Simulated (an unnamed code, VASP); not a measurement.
Two plane-wave programs on ZnSe

```
Zn Se
1.0
     0.00000    2.79240    2.79240
     2.79240    0.00000    2.79240
     2.79240    2.79240    0.00000
Zn Se
1 1
Cartesian
  0.0000 0.0000 0.0000
  1.3962 1.3962 1.3962
```

Alike in both runs: task single point; functional HSE06; k mesh 6 × 6 × 6; occupations gaussian, width 0.02 eV; no spin polarisation.

|  | VASP | unnamed code |
| --- | --- | --- |
| version | VASP 6.6.1 | unnamed code |
| potentials or method | VASP PAW PBE potentials, release 64 (Zn, Se) | scalar-relativistic, plane waves, PAW |
| plane-wave cutoff (eV) | 520 | 420 |
| valence electrons in the cell | 18 | 28 |

|  | VASP | unnamed code | unnamed code less VASP |
| --- | --- | --- | --- |
| gap on the k mesh at the Fermi level (eV) | 2.61 | 2.62 | +0.009 |
| least direct gap on the mesh (eV) | 2.61 | 2.62 | +0.009 |
| pressure (GPa) | 4.4 | 4.4 | 0.00 |

With one functional, cell and mesh, what is left measures potentials, basis and numerics. VASP's potentials hold 18 valence electrons a cell and the unnamed code's 28, so a difference there can come from the potentials and not from the codes. The unnamed code's warnings: stress exchange threshold loose, stress scf threshold loose.

Time and hardware:

|  | VASP | unnamed code |
| --- | --- | --- |
| wall time | not given | 23 s |
| run on | 1 core | 4 threads |
| processor | AMD EPYC 7R13 (Zen 3) | Arm Neoverse N1 |
| launch command | `mpirun -np 1 vasp_std > vasp.out` | `dft run input.yaml --threads 4 --pin off --max-ram 10240MiB --backend cpu --events-out ev --progress --plain --runs-dir out` |

Each run was timed once on a host shared with other jobs, which can slow it. A run may also have computed things that aren't shown. The unnamed code was a development build.
